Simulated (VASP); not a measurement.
Runs of VASP 6.6.1 on Pa. The structure is tetragonal, space group I4/mmm (No. 139). The conventional cell has a = 3.974 Å, b = 3.974 Å, c = 3.278 Å, α = 90.00°, β = 90.00°, γ = 90.00°. Pa (site symmetry 4/mmm) has 14 Pa at 3.25 to 3.97 Å within 4.3 Å. 

```csv
spin,k mesh,smearing,gap on the mesh (eV),pressure (GPa)
off,"7 × 7 × 7, shifted",fermi-dirac 0.1 eV,none,-3.2
off,7 × 7 × 7,fermi-dirac 0.1 eV,none,(a)
off,7 × 7 × 7,methfessel-paxton 0.05 eV,none,-5.1
"non-collinear, zero start, SOC",7 × 7 × 7,fermi-dirac 0.1 eV,-,-4.9
```

Alike in all rows: task single point; level PBE; potentials or basis VASP PAW PBE potentials, release 64 (Pa); cell as given; cutoff (eV) 500.

Q: Estimate the missing entries.

A: (a) -4.6.

Caveats: spin-orbit coupling is left out, which moves the levels of the heavy elements (at least some runs); the cell stands under tension (at least some runs); the stress differs along the axes, from -8 to -1 GPa (at least some runs).

A k mesh can miss the band edges, and rows without SOC leave out spin-orbit coupling on Pa.

A gap of «none» marks levels without a gap at the run's occupations.

Wall time of the runs: PBE single point (3 runs), 11 to 12 s each; PBE single point with spin-orbit coupling, 47 s. They ran on one MPI rank of AMD EPYC 7R13 (Zen 3). Launch command of the longest: `mpirun -np 1 vasp_ncl > vasp.out`. This isn't a like-for-like benchmark. The hosts were shared with other jobs, which can slow a run.
